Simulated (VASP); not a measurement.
# Mo2W3 (P-6m2) in VASP: relaxation of cell and atoms with PBE

Aim: the relaxation of cell and atoms of Mo2W3 with PBE.

Program: VASP 6.6.1. These are calculated values, not measurements. Logs are shortened: lines on timing, memory, paths and dates and some standing lists are left out, and cuts for length are marked.

## (1) The cell of the first run

The structure is hexagonal, space group P-6m2 (No. 187). The conventional cell has a = 4.271 Å, b = 4.271 Å, c = 5.244 Å, α = 90.00°, β = 90.00°, γ = 120.00°. Mo (site symmetry -6m2) has 8 W at 2.62 to 2.78 Å and 6 Mo at 3.60 Å within 3.6 Å. Within 3.3 Å of Mo (site symmetry -6m2) lie 9 W at 2.47 to 2.80 Å. Within 3.4 Å of W (site symmetry 3m) lie 5 W at 2.57 to 2.80 Å and 6 Mo at 2.78 to 2.80 Å. W (site symmetry -6m2) has 5 Mo at 2.47 to 2.62 Å and 6 W at 2.80 Å within 3.3 Å.

The cell was generated, and may not be a known phase.

## (2) Relaxation of cell and atoms, PBE

File INCAR:

```
PREC     = Accurate       # precision mode
ENCUT    = 500            # plane-wave cutoff, eV
EDIFF    = 1E-7           # SCF threshold, eV
ISMEAR   = 0              # smearing method
SIGMA    = 0.2            # smearing width, eV
LREAL    = F              # projectors in reciprocal space
LASPH    = T              # aspherical terms in the spheres
NELM     = 120            # most SCF steps
ALGO     = Normal         # electronic algorithm
ISIF     = 3              # what is computed and relaxed
LWAVE    = F              # write WAVECAR
LCHARG   = F              # write CHGCAR
GGA      = PE             # functional
IBRION   = 2              # ionic algorithm
NSW      = 36             # ionic steps
EDIFFG   = -0.08          # ionic threshold
GGA_COMPAT= F            
NELMIN   = 4
```

File KPOINTS:

```
regular mesh
0
Gamma
  4 4 3
```

File POSCAR:

```
Mo2W3
1.0
    4.2707577500      0.0000000000      0.0000000000
   -2.1353788800      3.6985847100      0.0000000000
    0.0000000000      0.0000000000      5.2443357600
Mo W
2 3
Direct
    0.6666666700      0.3333333300      0.5000000000
    0.3333333300      0.6666666700      0.0000000000
    0.0000000000      0.0000000000      0.7454000100
    0.0000000000      0.0000000000      0.2545999900
    0.6666666700      0.3333333300      0.0000000000
```

Potentials or basis: VASP PAW PBE potentials, release 64 (Mo_sv, W_sv).

Launch:

```sh
$ cat potpaw_PBE.64/Mo_sv/POTCAR potpaw_PBE.64/W_sv/POTCAR > POTCAR
$ mpirun -np 1 vasp_std > vasp.out
```

OUTCAR:

```text
PREC = Accurate
   ENCUT = 500
   EDIFF = 1E-7
   ISMEAR = 0
   LREAL = F
   LASPH = T
   NELM = 120
   ISIF = 3
   GGA = PE
   IBRION = 2
   NSW = 36
   EDIFFG = -0.08
   NELMIN = 4

 ion  position               nearest neighbor table
   1  0.667  0.333  0.500-   5 2.62   5 2.62   3 2.78   4 2.78   3 2.78   4 2.78   3 2.78   4 2.78

   2  0.333  0.667  0.000-   5 2.47   5 2.47   5 2.47   3 2.80   4 2.80   4 2.80   3 2.80   4 2.80
                             3 2.80
   3  0.000  0.000  0.745-   4 2.57   4 2.67   1 2.78   1 2.78   1 2.78   5 2.80   2 2.80   5 2.80
                             2 2.80   5 2.80   2 2.80
   4  0.000  0.000  0.255-   3 2.57   3 2.67   1 2.78   1 2.78   1 2.78   2 2.80   5 2.80   5 2.80
                             2 2.80   5 2.80   2 2.80
   5  0.667  0.333  0.000-   2 2.47   2 2.47   2 2.47   1 2.62   1 2.62   3 2.80   4 2.80   3 2.80
                             4 2.80   3 2.80   4 2.80

  LATTYP: Found a hexagonal cell.
 ALAT       =     4.2707577500
 C/A-ratio  =     1.2279637636

  Lattice vectors:

 A1 = (   4.2707577500,   0.0000000000,   0.0000000000)
 A2 = (  -2.1353788800,   3.6985847100,   0.0000000000)
 A3 = (   0.0000000000,   0.0000000000,   5.2443357600)

Analysis of symmetry for initial positions (statically):
=====================================================================
 Subroutine PRICEL returns:
 Original cell was already a primitive cell.

 Routine SETGRP: Setting up the symmetry group for a
 hexagonal supercell.

 Subroutine GETGRP returns: Found 12 space group operations
 (whereof 12 operations were pure point group operations)
 out of a pool of 24 trial point group operations.

The static configuration has the point symmetry D_3h.

Analysis of symmetry for dynamics (positions and initial velocities):
=====================================================================
 Subroutine PRICEL returns:
 Original cell was already a primitive cell.

 Routine SETGRP: Setting up the symmetry group for a
 hexagonal supercell.

 Subroutine GETGRP returns: Found 12 space group operations
 (whereof 12 operations were pure point group operations)
 out of a pool of 24 trial point group operations.

The dynamic configuration has the point symmetry D_3h.

 Subroutine INISYM returns: Found 12 space group operations
 (whereof 12 operations are pure point group operations),
 and found     1 'primitive' translations

----------------------------------------------------------------------------------------

                                     Primitive cell

  volume of cell :      82.8383

  direct lattice vectors                    reciprocal lattice vectors
     4.270757750  0.000000000  0.000000000     0.234150485  0.135186846  0.000000000
    -2.135378880  3.698584710  0.000000000     0.000000000  0.270373691  0.000000000
[... 64 lines left out ...]
 SYSTEM =  unknown system
   PREC   = accura    normal or accurate (medium, high low for compatibility)
   ISTART =      0    job   : 0-new  1-cont  2-samecut
   ICHARG =      2    charge: 1-file 2-atom 10-const
   ISPIN  =      1    spin polarized calculation?
   LNONCOLLINEAR =      F non collinear calculations
   LSORBIT =      F    spin-orbit coupling
   LASPH  =      T    aspherical Exc in radial PAW
   ENCUT  =  500.0 eV  36.75 Ry    6.06 a.u.   7.79  7.79  9.56*2*pi/ulx,y,z
   NELM   =    120;   NELMIN=  4; NELMDL= -5     # of ELM steps
   EDIFF  = 0.1E-06   stopping-criterion for ELM
   LREAL  =      F    real-space projection
   EDIFFG = -.8E-01   stopping-criterion for IOM
   NSW    =     36    number of steps for IOM
   IBRION =      2    ionic relax: 0-MD 1-quasi-New 2-CG
   NFREE  =      1    steps in history (QN), initial steepest desc. (CG)
   ISIF   =      3    stress and relaxation
   ISYM   =      2    0-nonsym 1-usesym 2-fastsym
   POTIM  = 0.5000    time-step for ionic-motion
   TEBEG  =    0.0;   TEEND  =   0.0 temperature during run
   PSTRESS=    0.0 pullay stress
   NELECT =      70.0000    total number of electrons
   NUPDOWN=      -1.0000    fix difference up-down
   EMIN   =  10.00;   EMAX   =-10.00  energy-range for DOS
   EFERMI =   0.00;   METHOD = LEGACY
   ISMEAR =     0;   SIGMA  =   0.20  broadening in eV -4-tet -1-fermi 0-gaus
   EFERMI_NEDOS =   21; number of points for ismear=-14 and -15
   IALGO  =     38    algorithm
   IMIX   =      4    mixing-type and parameters
     AMIX     =   0.40;   BMIX     =  1.00
     AMIX_MAG =   1.60;   BMIX_MAG =  1.00
  volume/ion in A,a.u.               =      16.57       111.80
  Fermi-wavevector in a.u.,A,eV,Ry     =   1.547737  2.924799 32.592620  2.395490
  Thomas-Fermi vector in A             =   2.652788
   LORBIT       =      0    0 simple, 1 ext, 2 COOP (PROOUT), +10 PAW based schemes
   GGA     = PE    functional components
   LHFCALC =     F    Hartree Fock is set to
   AEXX    =    0.0000 exact exchange contribution
   IVDW    =     0    specifies the selected vdW correction
   LEPSILON=     F    determine dielectric tensor
   LRPA    =     F    only Hartree local field effects (RPA)
 conjugate gradient relaxation of ions
 non-spin polarized calculation
 Gauss-broadening in eV      SIGMA  =   0.20
  energy-cutoff  :      500.00
  volume of cell :       82.84
 maximum number of plane-waves:      2149
 NGX is ok and might be reduce to    32

--------------------------------------- Ionic step        1  -------------------------------------------

 number of electron      70.0000003 magnetization

 Free energy of the ion-electron system (eV)
  ---------------------------------------------------
  ext. energy  EPLUGINS =         0.00000000
  ---------------------------------------------------
  free energy    TOTEN  =       -55.94816032 eV

  energy without entropy =      -55.84865521  energy(sigma->0) =      -55.89840777

 E-fermi :  10.7762     XC(G=0): -13.0535

 val. band max:       10.7168145500   @ k =   0.0000   0.0000   0.3333
 cond. band min:      10.8019434116   @ k =   0.2500  -0.0000   0.3333
 fundamental gap:      0.0851288617
 Fermi energy:        10.7761909726

 k-point     1 :       0.0000    0.0000    0.0000
  band No.  band energies     occupation
      1     -62.7795      2.00000
      2     -62.6660      2.00000
      3     -62.4986      2.00000
      4     -49.9628      2.00000
      5     -49.7841      2.00000
      6     -27.6914      2.00000
[... 621 lines left out ...]
--------------------------------------- Ionic step        8  -------------------------------------------

 number of electron      70.0000007 magnetization

 Free energy of the ion-electron system (eV)
  ---------------------------------------------------
  ext. energy  EPLUGINS =         0.00000000
  ---------------------------------------------------
  free energy    TOTEN  =       -56.71871254 eV

  energy without entropy =      -56.58041116  energy(sigma->0) =      -56.64956185

 E-fermi :   9.5430     XC(G=0): -12.5748

 val. band max:        9.5328986050   @ k =   0.2500  -0.0000   0.0000
 cond. band min:       9.5844019917   @ k =   0.0000   0.0000   0.0000
 fundamental gap:      0.0515033867
 Fermi energy:         9.5429718187

 k-point     1 :       0.0000    0.0000    0.0000
  band No.  band energies     occupation
      1     -64.1932      2.00000
      2     -64.0538      2.00000
      3     -63.9183      2.00000
      4     -51.2728      2.00000
      5     -51.0678      2.00000
      6     -29.1644      2.00000
[... 381 lines left out ...]
  FREE ENERGIE OF THE ION-ELECTRON SYSTEM (eV)
  ---------------------------------------------------
  free  energy   TOTEN  =       -56.7187125391 eV

  energy  without entropy=      -56.5804111633  energy(sigma->0) =      -56.64956185

 reached required accuracy - stopping structural energy minimisation
```

OSZICAR:

```text
N       E                     dE             d eps       ncg     rms          rms(c)
DAV:   1     0.979341309349E+03    0.97934E+03   -0.41462E+04   672   0.185E+03
DAV:   2    -0.457388160667E-01   -0.97939E+03   -0.96142E+03   706   0.607E+02
DAV:   3    -0.570205891713E+02   -0.56975E+02   -0.55095E+02   832   0.142E+02
[... 110 lines left out ...]
DAV:   5    -0.567187254295E+02    0.62665E-04   -0.58714E-04   906   0.174E-01    0.298E-02
DAV:   6    -0.567187137734E+02    0.11656E-04   -0.85851E-05   884   0.688E-02    0.146E-02
DAV:   7    -0.567187136548E+02    0.11855E-06   -0.15692E-05   840   0.229E-02    0.100E-02
DAV:   8    -0.567187126157E+02    0.10391E-05   -0.52913E-06   860   0.111E-02    0.280E-03
DAV:   9    -0.567187125391E+02    0.76603E-07   -0.41247E-07   652   0.414E-03
   8 F= -.56718713E+02 E0= -.56649562E+02  d E =-.163558E-01
```

CONTCAR:

```text
Mo2W3
   1.00000000000000
     4.5101441214427318   -0.0000000003305449    0.0000000000000000
    -2.2550720662878887    3.9058993900227135    0.0000000000000000
     0.0000000000000000   -0.0000000000000000    5.1340448866787964
  Mo              W
     2     3
Direct
     0.6666666699999979    0.3333333300000021    0.5000000000000000
     0.3333333300000021    0.6666666699999979    0.0000000000000000
     0.0000000000000000    0.0000000000000000    0.7426069315883200
     1.0000000000000000    1.0000000000000000    0.2573930684116800
     0.6666666699999979    0.3333333300000021    0.0000000000000000

  0.00000000E+00  0.00000000E+00  0.00000000E+00
  0.00000000E+00  0.00000000E+00  0.00000000E+00
  0.00000000E+00  0.00000000E+00  0.00000000E+00
  0.00000000E+00  0.00000000E+00  0.00000000E+00
  0.00000000E+00  0.00000000E+00  0.00000000E+00
```

Run time: 4.6 min. Hardware: 1 thread of Intel Xeon (Emerald Rapids), shared host; peak memory 0.21 GiB.

Results:

```yaml
Free_energy: -56.7187 eV
Relaxed_volume: 18.09 Å³/atom
Relaxed_cell: a = 4.510 Å, b = 4.510 Å, c = 5.134 Å, α = 90.00°, β = 90.00°, γ = 120.00°
Space_group_after_relaxing_to_0.1_Å: P-6m2 (No. 187)
Energy_gained_by_relaxing: 154.1 meV/atom
Ionic_steps: 8
Pressure_after_relaxing: 0.1 GPa
Largest_force_after_relaxing: 0.006 eV/Å
Band_gap_on_the_k_mesh: zero (bands 35 and 36 overlap by 0.36 eV)
```

Forces on the atoms (eV/Å):
```
Mo   0.000  0.000  0.000
Mo   0.000  0.000  0.000
W    0.000  0.000  0.006
W    0.000  0.000 -0.006
W    0.000  0.000  0.000
```

Stress tensor (GPa, compression positive):
```
0.06 0.00 0.00
0.00 0.06 0.00
0.00 0.00 0.16
```

The path:
```tsv
step	energy change (eV)	largest force (eV/Å)	pressure (GPa)	volume (Å³)
1	0.0000	1.7779	22.56	82.84
2	2.0755	0.7712	-30.71	113.77
3	-0.6640	0.2395	-4.16	91.94
4	-0.6693	0.3231	-2.58	91.24
5	-0.7228	1.1707	2.20	89.73
6	-0.7542	0.5512	0.22	90.29
7	-0.7698	0.1164	0.10	90.41
8	-0.7706	0.0065	0.10	90.44
```

Final structure:
```cif
data_structure
_symmetry_space_group_name_H-M 'P 1'
_symmetry_Int_Tables_number 1
_cell_length_a 4.5101
_cell_length_b 4.5101
_cell_length_c 5.1340
_cell_angle_alpha 90.000
_cell_angle_beta 90.000
_cell_angle_gamma 120.000
_cell_volume 90.44
loop_
_atom_site_label
_atom_site_type_symbol
_atom_site_fract_x
_atom_site_fract_y
_atom_site_fract_z
_atom_site_occupancy
Mo1 Mo 0.66667 0.33333 0.50000 1
Mo2 Mo 0.33333 0.66667 0.00000 1
W1 W 0.00000 0.00000 0.74261 1
W2 W 0.00000 0.00000 0.25739 1
W3 W 0.66667 0.33333 0.00000 1
```

Levels at points of the mesh, in eV from the Fermi level:
| k point | band 32 | band 33 | band 34 | band 35 | band 36 | band 37 | band 38 | band 39 |
| --- | --- | --- | --- | --- | --- | --- | --- | --- |
| (0.00, 0.00, 0.00) | -1.45 | -1.45 | 0.04 | 0.04 | 0.05 | 0.05 | 2.07 | 2.18 |
| (0.50, 0.00, 0.00) | -0.99 | -0.85 | -0.84 | 0.29 | 0.32 | 1.34 | 1.79 | 1.86 |

Caveat: the k points lie up to 0.41 Å⁻¹ apart in the final cell; spin-orbit coupling is left out, which moves the levels of the heavy elements.

The gap in the log of VASP goes by the Fermi energy; the results here count the filled bands.